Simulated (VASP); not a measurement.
Wanted: the native input for a VASP 6.6.1 run.

- Task: single point
- Functional: PBEsol
- Dispersion: D4
- Potentials or basis: VASP PAW PBE potentials, release 64 (Se, W_sv, Ga_d, N)
- Cutoff: 520 eV
- k mesh: 12 × 12 × 1
- Occupations: gaussian, width 0.04 eV
- Spin: no spin polarisation
- Dipole correction: yes
- Further INCAR settings: ALGO = Normal; EDIFF = 1e-06; NBANDS = 30; NELMDL = -8

The structure of GaWSe2N (an interface model) (v_r1.s) lies in POSCAR:

```
GaWSe2N
1.0
    3.2137710418      0.0000000000      0.0000000000
   -1.6068855209      2.7832073642      0.0000000000
    0.0000000000      0.0000000000     21.5600000000
Se W Ga N
2 1 1 1
Direct
    0.6666666667      0.3333333333      0.3497724559
    0.6666666667      0.3333333333      0.5067984804
    0.3333333333      0.6666666667      0.4282110258
    0.0000000000      0.0000000000      0.6477791884
    0.3333333333      0.6666666667      0.6490715025
```

The input as run:

INCAR

```
PREC     = Accurate       # precision mode
ENCUT    = 520            # plane-wave cutoff, eV
EDIFF    = 1E-6           # SCF threshold, eV
ISMEAR   = 0              # smearing method
SIGMA    = 0.04           # smearing width, eV
LREAL    = F              # projectors in reciprocal space
LASPH    = T              # aspherical terms in the spheres
NELM     = 120            # most SCF steps
ALGO     = Normal         # electronic algorithm
ISIF     = 2              # what is computed and relaxed
LWAVE    = F              # write WAVECAR
LCHARG   = F              # write CHGCAR
LDIPOL   = T            
IDIPOL   = 3            
DIPOL    = 0.5 0.5 0.516
GGA      = PS             # functional
IVDW     = 13             # dispersion correction
NBANDS   = 30             # bands
GGA_COMPAT= F            
NELMDL   = -8
```

KPOINTS

```
regular mesh
0
Gamma
  12 12 1
```

Potentials or basis: VASP PAW PBE potentials, release 64 (Se, W_sv, Ga_d, N).

Run with:

```bash
$ cat potpaw_PBE.64/Se/POTCAR potpaw_PBE.64/W_sv/POTCAR potpaw_PBE.64/Ga_d/POTCAR potpaw_PBE.64/N/POTCAR > POTCAR
$ mpirun -np 1 vasp_std > vasp.out
```

It gave:

```
Largest force              : 0.063 eV/Å
Band gap on the k mesh     : 1.65 eV, indirect (least direct gap 1.97 eV)
Dispersion energy per atom : -0.199 eV
```

Caveat: the PAW data sets were made with another functional, which shifts forces and pressure a little; spin-orbit coupling is left out, which moves the levels of the heavy elements.

It took 5.5 min on 1 thread of Intel Xeon 8259CL, on a shared host, peak memory 0.37 GiB.
